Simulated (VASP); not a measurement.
Wanted: the native input for a VASP 6.6.1 run.

| Quantity | Value |
| --- | --- |
| Task | single point |
| Functional | PBE |
| Potentials or basis | VASP PAW PBE potentials, release 64 (Pt, C, Au, N) |
| Cutoff | 520 eV |
| k mesh | 4 × 4 × 4 |
| Occupations | gaussian, width 0.1 eV |
| Spin | collinear spin |
| Starting moments | [1.0, 0.0, 0.0, 0.0, 0.0, 1.0, 0.0, 0.0, 0.0, 0.0] μB |
| Dipole correction | no |
| Further INCAR settings | ALGO = Normal; EDIFF = 1e-06; NBANDS = 44 |

The structure of PtAuC4N4 lies in POSCAR:

```
PtAuC4N4
1.0
    6.1133898290      0.0000000000      0.0000000000
    0.0000000000      6.1133898290      0.0000000000
    0.0000000000      0.0000000000      6.1133898290
Pt C Au N
1 4 1 4
Direct
    0.0000000000      0.0000000000      0.0000000000
    0.1876008890      0.1876008890      0.1876008890
    0.1876008890      0.8123991110      0.8123991110
    0.8123991110      0.1876008890      0.8123991110
    0.8123991110      0.8123991110      0.1876008890
    0.5000000000      0.5000000000      0.5000000000
    0.2988235781      0.2988235781      0.2988235781
    0.2988235781      0.7011764219      0.7011764219
    0.7011764219      0.2988235781      0.7011764219
    0.7011764219      0.7011764219      0.2988235781
```

The input as run:

INCAR

```
SYSTEM = PtAuC4N4
PREC = Accurate
ENCUT = 520
EDIFF = 1E-6
ISMEAR = 0
SIGMA = 0.1
LREAL = .FALSE.
LASPH = .TRUE.
NELM = 150
ALGO = Normal
ISIF = 2
LWAVE = .FALSE.
LCHARG = .FALSE.
ISPIN = 2
MAGMOM = 1 0 0 0 0 1 0 0 0 0
LORBIT = 11
LMAXMIX = 4
GGA = PE
NBANDS = 44
```

KPOINTS

```
regular mesh
0
G
  4 4 4
  0 0 0
```

Potentials or basis: VASP PAW PBE potentials, release 64 (Pt, C, Au, N).

Command:

```sh
$ cat potpaw_PBE.64/Pt/POTCAR potpaw_PBE.64/C/POTCAR potpaw_PBE.64/Au/POTCAR potpaw_PBE.64/N/POTCAR > POTCAR
$ mpirun -np 1 vasp_std > vasp.out
```

It gave:

| Item | Value |
| --- | --- |
| Pressure | 0.4 GPa |
| Largest force | 0.085 eV/Å |
| Net moment | 2.40 μB per cell |
| Site moments | Pt +0.96; C +0.06; Au +0.25; N +0.11 μB |
| Valence electrons inside the program's atomic spheres | Pt 9.62; C 2.57; Au 9.54; N 3.84 |

It took 4.1 min on 1 thread of Intel(R) Xeon(R) Processor (Emerald Rapids), with other jobs on the host, peak memory 0.51 GiB.
